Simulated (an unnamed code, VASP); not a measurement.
## One calculation of Li, two programs

INCAR

```
PREC = Accurate ; ENCUT = 520
EDIFF = 1E-6 ; ISMEAR = -1
SIGMA = 0.05 ; LREAL = F
LASPH = T ; NELM = 100
ALGO = Normal ; ISIF = 2
LWAVE = F ; LCHARG = T
GGA = PE ; LELF = T
LVHAR = T ; NBANDS = 12
```

Contents of KPOINTS:

```
regular mesh
0
Gamma
  12 12 12
```

POSCAR

```
Li
1.0
    1.5080815607      0.8494870004      7.5760716002
   -1.5929163707      0.8649919900      7.5915765898
   -0.0289896900     -1.8283034905      7.5972518100
Li
3
Direct
    0.0000000000      0.0000000000      0.0000000000
    0.2220000000      0.2220000000      0.2220000000
    0.7780000000      0.7780000000      0.7780000000
```

Input for the unnamed code:

```yaml
crystal:
  lattice:
    - [1.5080815607, 0.8494870004, 7.5760716002]
    - [-1.5929163707, 0.86499199, 7.5915765898]
    - [-0.02898969, -1.8283034905, 7.59725181]
  atoms:
    - { symbol: Li, position: [0.0, 0.0, 0.0] }
    - { symbol: Li, position: [0.222, 0.222, 0.222] }
    - { symbol: Li, position: [0.778, 0.778, 0.778] }
kpoints:
  mp_grid: { grid: [12, 12, 12] }
  band_path:
    path:
      - [0.0, 0.0, 0.0]
      - [0.0, 0.0, -0.5]
      - [0.5, 0.5, 0.5]
      - [0.0, 0.0, 0.0]
      - [0.0, -0.5, 0.0]
      - [0.5, 0.0, 0.0]
      - [0.0, 0.0, 0.0]
      - [0.5, 0.0, 0.5]
      - [0.0, -0.5, -0.5]
    npoints: 5
scf:
  occupations: { method: fermi_dirac, width: 0.05 }
hamiltonian:
  xc: pbe
  pseudopotentials: { kind: all_electron, lapw: { basis_error: 0.001 } }
output:
  forces: true
  stress: true
  eigenvalues: true
```

Change from the starting cell: equal xy, yz and zx shear strains of -1 %.

Alike in both runs: task single point; functional PBE; k mesh 12 × 12 × 12; occupations fermi-dirac, width 0.05 eV; no spin polarisation.

|  | VASP | unnamed code |
| --- | --- | --- |
| version | VASP 6.6.1 | unnamed code |
| potentials or method | VASP PAW PBE potentials, release 64 (Li_sv), cutoff 520 eV | all-electron LAPW, scalar-relativistic |

```tsv
	VASP	unnamed code	unnamed code less VASP
rms of the force components (eV/Å)	0.005	0.005	-0.0001
```

Atom by atom the forces differ by 0.000 eV/Å (rms over components). The unnamed code ran all-electron here, and VASP with PAW potentials.

Noted on VASP's run: the cutoff is under 1.25 times that of the potentials, so the pressure is a little rough.

Time and hardware:

- unnamed code: 17 s of wall time on 1 thread of an Intel Xeon 6975P-C (Granite Rapids), started by `dft run input.yaml --threads 1 --pin off --max-ram 6144MiB --backend cpu --events-out ev --progress --plain --runs-dir out`.

Each time is that of a single run on a host shared with other jobs, which can slow it. A time includes anything else that the run computed. The unnamed code was a development build. These times show the scale of the cost.
